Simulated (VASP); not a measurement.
# TiSe2 (P-3m1) in VASP: a series of runs, part 2 of 2

VASP 6.6.1. The steps go on from the part before.

**4. Single point, BLYP**

This run uses another cell than the first one, of 20.80 Å³/atom.

File INCAR:

```
PREC = Accurate
ENCUT = 500
EDIFF = 1E-6
ISMEAR = -1
SIGMA = 0.05
LREAL = F
LASPH = T
NELM = 120
ALGO = Normal
ISIF = 2
LWAVE = F
LCHARG = F
GGA = B5
ALDAX = 1.0
AGGAX = 1.0
AGGAC = 1.0
ALDAC = 0.0
NBANDS = 19
GGA_COMPAT = F
```

File KPOINTS:

```
regular mesh
0
Gamma
  9 9 5
```

File POSCAR:

```
TiSe2
1.0
    3.4882103579      0.0000000000      0.0000000000
   -1.7441051790      3.0208787837      0.0000000000
    0.0000000000      0.0000000000      5.9228549177
Se Ti
2 1
Direct
    0.6666666667      0.3333333333      0.7448000000
    0.3333333333      0.6666666667      0.2552000000
    0.0000000000      0.0000000000      0.0000000000
```

Potentials or basis: VASP PAW PBE potentials, release 64 (Se, Ti_sv).

Command:

```bash
cat potpaw_PBE.64/Se/POTCAR potpaw_PBE.64/Ti_sv/POTCAR > POTCAR
mpirun -np 1 vasp_std > vasp.out
```

OUTCAR:

```text
PREC = Accurate
   ENCUT = 500
   EDIFF = 1E-6
   ISMEAR = -1
   LREAL = F
   LASPH = T
   NELM = 120
   ISIF = 2
   GGA = B5

 ion  position               nearest neighbor table
   1  0.667  0.333  0.745-   3 2.52   3 2.52   3 2.52
   2  0.333  0.667  0.255-   3 2.52   3 2.52   3 2.52
   3  0.000  0.000  0.000-   1 2.52   2 2.52   1 2.52   2 2.52   1 2.52   2 2.52

  LATTYP: Found a hexagonal cell.
 ALAT       =     3.4882103579
 C/A-ratio  =     1.6979638009

  Lattice vectors:

 A1 = (   3.4882103579,   0.0000000000,   0.0000000000)
 A2 = (  -1.7441051790,   3.0208787837,   0.0000000000)
 A3 = (   0.0000000000,   0.0000000000,   5.9228549177)

Analysis of symmetry for initial positions (statically):
=====================================================================
 Subroutine PRICEL returns:
 Original cell was already a primitive cell.

 Routine SETGRP: Setting up the symmetry group for a
 hexagonal supercell.

 Subroutine GETGRP returns: Found 12 space group operations
 (whereof 12 operations were pure point group operations)
 out of a pool of 24 trial point group operations.

The static configuration has the point symmetry D_3d.

Analysis of symmetry for dynamics (positions and initial velocities):
=====================================================================
 Subroutine PRICEL returns:
 Original cell was already a primitive cell.

 Routine SETGRP: Setting up the symmetry group for a
 hexagonal supercell.

 Subroutine GETGRP returns: Found 12 space group operations
 (whereof 12 operations were pure point group operations)
 out of a pool of 24 trial point group operations.

The dynamic configuration has the point symmetry D_3d.

 Subroutine INISYM returns: Found 12 space group operations
 (whereof 12 operations are pure point group operations),
 and found     1 'primitive' translations

----------------------------------------------------------------------------------------

                                     Primitive cell

  volume of cell :      62.4119

  direct lattice vectors                    reciprocal lattice vectors
     3.488210358  0.000000000  0.000000000     0.286679958  0.165514751  0.000000000
    -1.744105179  3.020878784  0.000000000     0.000000000  0.331029502  0.000000000
     0.000000000  0.000000000  5.922854918     0.000000000  0.000000000  0.168837497

  length of vectors
     3.488210358  3.488210358  5.922854918     0.331029502  0.331029502  0.168837497

  position of ions in fractional coordinates (direct lattice)
     0.666666667  0.333333333  0.744800000
     0.333333333  0.666666667  0.255200000
     0.000000000  0.000000000  0.000000000

  ion indices of the primitive-cell ions
   primitive index   ion index
                 1           1
                 2           2
                 3           3

----------------------------------------------------------------------------------------

 KPOINTS: regular mesh

Automatic generation of k-mesh.
 Grid dimensions read from file:
 generate k-points for:    9    9    5

 Generating k-lattice:

  Cartesian coordinates                     Fractional coordinates (reciprocal lattice)
     0.031853329  0.018390528  0.000000000     0.111111111 -0.000000000  0.000000000
     0.000000000  0.036781056  0.000000000     0.000000000  0.111111111  0.000000000
     0.000000000  0.000000000  0.033767499     0.000000000  0.000000000  0.200000000

  Length of vectors
     0.036781056  0.036781056  0.033767499

  Shift w.r.t. Gamma in fractional coordinates (k-lattice)
     0.000000000  0.000000000  0.000000000

 Subroutine IBZKPT returns following result:
 ===========================================

 Found     50 irreducible k-points:

 Following reciprocal coordinates:
            Coordinates               Weight
  0.000000  0.000000  0.000000      1.000000
  0.111111  0.000000  0.000000      6.000000
  0.222222  0.000000  0.000000      6.000000
  0.333333  0.000000  0.000000      6.000000
  0.444444  0.000000  0.000000      6.000000
  0.111111  0.111111  0.000000      6.000000
[... 16 lines left out ...]
  0.222222  0.111111  0.200000     12.000000
 -0.111111  0.333333  0.200000     12.000000
 [... further k-points ...]
   k-points           NKPTS =     50   k-points in BZ     NKDIM =     50   number of bands    NBANDS=     19
   number of dos      NEDOS =    301   number of ions     NIONS =      3
   total plane-waves  NPLWV =  37632
   dimension x,y,z NGX =    28 NGY =   28 NGZ =   48
   dimension x,y,z NGXF=    56 NGYF=   56 NGZF=   96
   ions per type =               2   1
   NGX,Y,Z   is equivalent  to a cutoff of  13.34, 13.34, 13.47 a.u.
   NGXF,Y,Z  is equivalent  to a cutoff of  26.69, 26.69, 26.95 a.u.
 SYSTEM =  unknown system
   PREC   = accura    normal or accurate (medium, high low for compatibility)
   ISTART =      0    job   : 0-new  1-cont  2-samecut
   ICHARG =      2    charge: 1-file 2-atom 10-const
   ISPIN  =      1    spin polarized calculation?
   LNONCOLLINEAR =      F non collinear calculations
   LSORBIT =      F    spin-orbit coupling
   LASPH  =      T    aspherical Exc in radial PAW
   ENCUT  =  500.0 eV  36.75 Ry    6.06 a.u.   6.36  6.36 10.80*2*pi/ulx,y,z
   NELM   =    120;   NELMIN=  2; NELMDL= -5     # of ELM steps
   EDIFF  = 0.1E-05   stopping-criterion for ELM
   LREAL  =      F    real-space projection
   EDIFFG = 0.1E-04   stopping-criterion for IOM
   NSW    =      0    number of steps for IOM
   IBRION =     -1    ionic relax: 0-MD 1-quasi-New 2-CG
   NFREE  =      0    steps in history (QN), initial steepest desc. (CG)
   ISIF   =      2    stress and relaxation
   ISYM   =      2    0-nonsym 1-usesym 2-fastsym
   POTIM  = 0.5000    time-step for ionic-motion
   TEBEG  =    0.0;   TEEND  =   0.0 temperature during run
   PSTRESS=    0.0 pullay stress
   NELECT =      24.0000    total number of electrons
   NUPDOWN=      -1.0000    fix difference up-down
   EMIN   =  10.00;   EMAX   =-10.00  energy-range for DOS
   EFERMI =   0.00;   METHOD = LEGACY
   ISMEAR =    -1;   SIGMA  =   0.05  broadening in eV -4-tet -1-fermi 0-gaus
   EFERMI_NEDOS =   21; number of points for ismear=-14 and -15
   IALGO  =     38    algorithm
   IMIX   =      4    mixing-type and parameters
     AMIX     =   0.40;   BMIX     =  1.00
     AMIX_MAG =   1.60;   BMIX_MAG =  1.00
  volume/ion in A,a.u.               =      20.80       140.39
  Fermi-wavevector in a.u.,A,eV,Ry     =   1.190482  2.249685 19.282827  1.417248
  Thomas-Fermi vector in A             =   2.326566
   LORBIT       =      0    0 simple, 1 ext, 2 COOP (PROOUT), +10 PAW based schemes
   GGA     = B5    functional components
   LHFCALC =     F    Hartree Fock is set to
   AEXX    =    0.0000 exact exchange contribution
   IVDW    =     0    specifies the selected vdW correction
   LEPSILON=     F    determine dielectric tensor
   LRPA    =     F    only Hartree local field effects (RPA)
 non-spin polarized calculation
  energy-cutoff  :      500.00
  volume of cell :       62.41
 maximum number of plane-waves:      1605
 NGX is ok and might be reduce to    28
   NGX = 13   NGY = 13   NGZ = 21

 number of electron      24.0000001 magnetization

 Free energy of the ion-electron system (eV)
  ---------------------------------------------------
  ext. energy  EPLUGINS =         0.00000000
  ---------------------------------------------------
  free energy    TOTEN  =       -15.98224457 eV

  energy without entropy =      -15.97619425  energy(sigma->0) =      -15.97921941

 E-fermi :   5.6322     XC(G=0):  -9.5924

 val. band max:        5.6021212645   @ k =   0.4444   0.0000   0.4000
 cond. band min:       5.6553145560   @ k =   0.0000   0.4444   0.2000
 fundamental gap:      0.0531932915
 Fermi energy:         5.6321693629

 k-point     1 :       0.0000    0.0000    0.0000
  band No.  band energies     occupation
      1     -51.7150      2.00000
      2     -28.1111      2.00000
      3     -28.0976      2.00000
      4     -28.0976      2.00000
      5      -8.5389      2.00000
      6      -7.0296      2.00000
[... 11 lines left out ...]
     18      11.6550      0.00000
     19      12.0497      0.00000
[... 485 lines left out ...]
 k-point    24 :      -0.1111    0.3333    0.2000
  band No.  band energies     occupation
      1     -51.7089      2.00000
      2     -28.1612      2.00000
      3     -28.1166      2.00000
      4     -28.0958      2.00000
      5      -7.6213      2.00000
      6      -6.8667      2.00000
[... 11 lines left out ...]
     18      13.0964      0.00000
     19      13.4859      0.00000

 [... further k-points ...]

------------------------ aborting loop because EDIFF is reached ----------------------------------------

  FORCE on cell =-STRESS in cart. coord.  units (eV):
  Direction    XX          YY          ZZ          XY          YZ          ZX
  --------------------------------------------------------------------------------------
  -------------------------------------------------------------------------------------
  Total        4.0706877      4.0706877      3.9781834     -0.0000000     -0.0000000     -0.0000000
  in kB      104.4988010    104.4988010    102.1241176     -0.0000000     -0.0000000     -0.0000000
  external PRESSURE =     103.7072399 kB  Pullay stress =       0.0000000 kB

 VOLUME and BASIS-vectors are now :
 -----------------------------------------------------------------------------
  energy-cutoff  :      500.00
  volume of cell :       62.41
      direct lattice vectors                 reciprocal lattice vectors
     3.488210358  0.000000000  0.000000000     0.286679958  0.165514751  0.000000000
    -1.744105179  3.020878784  0.000000000     0.000000000  0.331029502  0.000000000
     0.000000000  0.000000000  5.922854918     0.000000000  0.000000000  0.168837497

 POSITION                                       TOTAL-FORCE (eV/Angst)
 -----------------------------------------------------------------------------------
      1.74411      1.00696      4.41134        -0.000000      0.000000     -0.652239
     -0.00000      2.01392      1.51151         0.000000      0.000000      0.652239
      0.00000      0.00000      0.00000         0.000000      0.000000      0.000000
 -----------------------------------------------------------------------------------
    total drift:                                0.000000     -0.000000     -0.000000

  FREE ENERGIE OF THE ION-ELECTRON SYSTEM (eV)
  ---------------------------------------------------
  free  energy   TOTEN  =       -15.9822445732 eV

  energy  without entropy=      -15.9761942514  energy(sigma->0) =      -15.97921941
```

OSZICAR:

```text
N       E                     dE             d eps       ncg     rms          rms(c)
DAV:   1     0.202898821531E+03    0.20290E+03   -0.11221E+04  1900   0.121E+03
DAV:   2     0.627734350923E+00   -0.20227E+03   -0.19565E+03  1996   0.322E+02
DAV:   3    -0.180682878811E+02   -0.18696E+02   -0.18221E+02  2613   0.939E+01
DAV:   4    -0.188476368653E+02   -0.77935E+00   -0.77667E+00  2509   0.176E+01
DAV:   5    -0.188704759464E+02   -0.22839E-01   -0.22827E-01  2602   0.280E+00    0.125E+01
DAV:   6    -0.177650003327E+02    0.11055E+01   -0.34474E+01  2028   0.414E+01    0.118E+01
DAV:   7    -0.162628246798E+02    0.15022E+01   -0.24728E+01  2314   0.324E+01    0.516E+00
DAV:   8    -0.160103181573E+02    0.25251E+00   -0.25983E+00  2186   0.118E+01    0.178E+00
DAV:   9    -0.159835666364E+02    0.26752E-01   -0.21388E-01  2200   0.347E+00    0.592E-01
DAV:  10    -0.159822326379E+02    0.13340E-02   -0.26261E-02  2235   0.114E+00    0.212E-01
DAV:  11    -0.159825396918E+02   -0.30705E-03   -0.56961E-03  2243   0.534E-01    0.142E-01
DAV:  12    -0.159822463154E+02    0.29338E-03   -0.14267E-03  2193   0.253E-01    0.340E-02
DAV:  13    -0.159822553224E+02   -0.90070E-05   -0.48501E-05  2169   0.657E-02    0.262E-02
DAV:  14    -0.159822440618E+02    0.11261E-04   -0.75391E-05  2438   0.606E-02    0.461E-03
DAV:  15    -0.159822445732E+02   -0.51140E-06   -0.21926E-06  1828   0.125E-02
   1 F= -.15982245E+02 E0= -.15979219E+02  d E =-.605032E-02
```

stdout:

```text
POSCAR found type information on POSCAR SeTi
 POSCAR found :  2 types and       3 ions
 scaLAPACK will be used
 -----------------------------------------------------------------------------
|                                                                             |
|                                                                             |
|     You enforced a specific xc type in the INCAR file but a different       |
|     I HOPE YOU KNOW WHAT YOU ARE DOING!                                     |
|                                                                             |
 -----------------------------------------------------------------------------

 LDA part: xc-table for (Slater(with rela. corr.)+VWN5), standard interpolation
 POSCAR, INCAR and KPOINTS ok, starting setup
 FFT: planning ... GRIDC
 FFT: planning ... GRID_SOFT
 FFT: planning ... GRID
 WAVECAR not read
 entering main loop
```

It took 50 s on 1 thread of AMD EPYC 9R45 (Zen 5), shared host; peak memory 0.18 GiB.

Results:

| Quantity | Value |
| --- | --- |
| Free energy | -15.9822 eV |
| Pressure | 10.4 GPa |
| Largest force | 0.652 eV/Å |
| Band gap on the k mesh | zero (bands 12 and 13 overlap by 0.58 eV) |

Forces in eV/Å, atoms in the order of the input:
```
Se   0.000  0.000 -0.652
Se   0.000  0.000  0.652
Ti   0.000  0.000  0.000
```

Caveat: the cell stands under pressure; the PAW data sets were made with another functional, which shifts forces and pressure a little; this functional lacks dispersion, which binds the layers, so the pressure and a relaxed spacing across them are unreliable.

**5. Single point, SVWN5**

This run uses another cell than the first one, of 20.80 Å³/atom.

File INCAR:

```
  ALGO = Normal
  EDIFF = 1E-6
  ENCUT = 500
  GGA = VW
  GGA_COMPAT = F
  ISIF = 2
  ISMEAR = -1
  LASPH = T
  LCHARG = F
  LREAL = F
  LWAVE = F
  NBANDS = 19
  NELM = 120
  PREC = Accurate
  SIGMA = 0.05
```

File KPOINTS:

```
k-points
0
Gamma
  9 9 5
```

POSCAR is that of step 4.

Command:

```bash
cat potpaw_PBE.64/Se/POTCAR potpaw_PBE.64/Ti_sv/POTCAR > POTCAR
mpirun -np 1 vasp_std > vasp.out
```

Wall time 32 s (1 thread of AMD EPYC 9R45 (Zen 5), shared host); peak memory 0.16 GiB.

Results (log left out):

```yaml
Free_energy: -20.3469 eV
Pressure: -1.3 GPa
Largest_force: 0.156 eV/Å
Band_gap_on_the_k_mesh: zero (bands 12 and 13 overlap by 0.65 eV)
```

Forces in eV/Å, atoms in the order of the input:
```
Se   0.000  0.000 -0.156
Se   0.000  0.000  0.156
Ti   0.000  0.000  0.000
```

Stress tensor (GPa, compression positive):
```
-1.74  0.00  0.00
 0.00 -1.74  0.00
 0.00  0.00 -0.48
```

Levels at points of the mesh, in eV from the Fermi level:
```tsv
k point	band 10	band 11	band 12	band 13	band 14	band 15
(0.00, 0.00, 0.00)	0.31	0.48	0.48	0.62	0.62	0.65
```

Caveat: the PAW data sets were made with another functional, which shifts forces and pressure a little.

**6. Summary**

| level | cell | gap on the mesh (eV) | pressure (GPa) | largest force (eV/Å) |
| --- | --- | --- | --- | --- |
| BLYP | a = 3.464, b = 3.464, c = 5.881 Å, angles 90.0, 90.0, 120.0°, 3 atoms | none | 12.8 | 0.89 |
| SVWN5 | a = 3.464, b = 3.464, c = 5.881 Å, angles 90.0, 90.0, 120.0°, 3 atoms | none | 0.6 | 0.39 |
| BLYP | a = 3.488, b = 3.488, c = 5.923 Å, angles 90.0, 90.0, 120.0°, 3 atoms | none | 10.4 | 0.65 |
| SVWN5 | a = 3.488, b = 3.488, c = 5.923 Å, angles 90.0, 90.0, 120.0°, 3 atoms | none | -1.3 | 0.16 |

Alike in all rows: task single point; potentials or basis VASP PAW PBE potentials, release 64 (Se, Ti_sv); no spin polarisation; k mesh 9 × 9 × 5; cutoff (eV) 500; smearing fermi-dirac 0.05 eV.

Caveats: the PAW data sets were made with another functional, which shifts forces and pressure a little; the cell stands under pressure (at least some runs); this functional lacks dispersion, which binds the layers, so the pressure and a relaxed spacing across them are unreliable (at least some runs).

Absolute energies hang on the potentials; compare differences alone.
